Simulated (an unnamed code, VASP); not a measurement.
## Two plane-wave programs on SiRu

Contents of INCAR:

```
PREC = Accurate
ENCUT = 500
EDIFF = 1E-6
ISMEAR = -1
SIGMA = 0.05
LREAL = F
LASPH = T
NELM = 120
ALGO = Normal
ISIF = 2
LWAVE = F
LCHARG = F
GGA = PE
NBANDS = 16
GGA_COMPAT = F
```

File KPOINTS:

```
Automatic mesh
0
Gamma
  9 9 9
```

The input POSCAR:

```
SiRu
1.0
    2.9544985242      0.0000000000      0.0000000000
    0.0000000000      2.9544985242      0.0000000000
    0.0000000000      0.0000000000      2.9544985242
Ru Si
1 1
Direct
    0.0000000000      0.0000000000      0.0000000000
    0.5000000000      0.5000000000      0.5000000000
```

File input.yaml:

```yaml
crystal:
  lattice:
    - [2.9544985242, 0.0, 0.0]
    - [0.0, 2.9544985242, 0.0]
    - [0.0, 0.0, 2.9544985242]
  atoms:
    - { symbol: Ru, position: [0.0, 0.0, 0.0] }
    - { symbol: Si, position: [0.5, 0.5, 0.5] }
hamiltonian:
  xc: pbe
  pseudopotentials: { kind: paw, paw: { folder: soft_1 } }
kpoints:
  mp_grid: { grid: [9, 9, 9] }
scf:
  occupations: { method: fermi_dirac, width: 0.05 }
output:
  forces: true
  stress: true
  eigenvalues: true
```

Alike in both runs: task single point; functional PBE; k mesh 9 × 9 × 9; occupations fermi-dirac, width 0.05 eV; no spin polarisation.

```csv
,VASP,unnamed code
version,VASP 6.6.1,unnamed code
potentials or method,"VASP PAW PBE potentials, release 64 (Ru_pv, Si)",unnamed-code PAW soft_1
plane-wave cutoff (eV),500,420
valence electrons in the cell,18,20
```

|  | VASP | unnamed code | unnamed code less VASP |
| --- | --- | --- | --- |
| gap on the k mesh at the Fermi level (eV) | none | none | - |
| pressure (GPa) | -4.5 | -4.5 | +0.02 |

A gap of «none» marks a metal or a gap that the smearing closes. The functional is the same, so the differences come from potentials, cutoffs and numerics. VASP's potentials hold 18 valence electrons a cell and the unnamed code's 20, so a difference there can come from the potentials and not from the codes.

How long it took:

|  | VASP | unnamed code |
| --- | --- | --- |
| wall time | not given | 0.74 s |
| run on | 1 core | 1 thread |
| processor | Intel Xeon 6975P-C (Granite Rapids) | Intel Xeon at 2.3 GHz |
| launch command | `mpirun -np 1 vasp_std > vasp.out` | `dft run input.yaml --threads 1 --pin off --max-ram 3584MiB --backend cpu --events-out ev --progress --plain --runs-dir out` |

Each run was timed once on a host shared with other jobs, which can slow it. A run may also have computed things that aren't shown. The unnamed code was a development build.
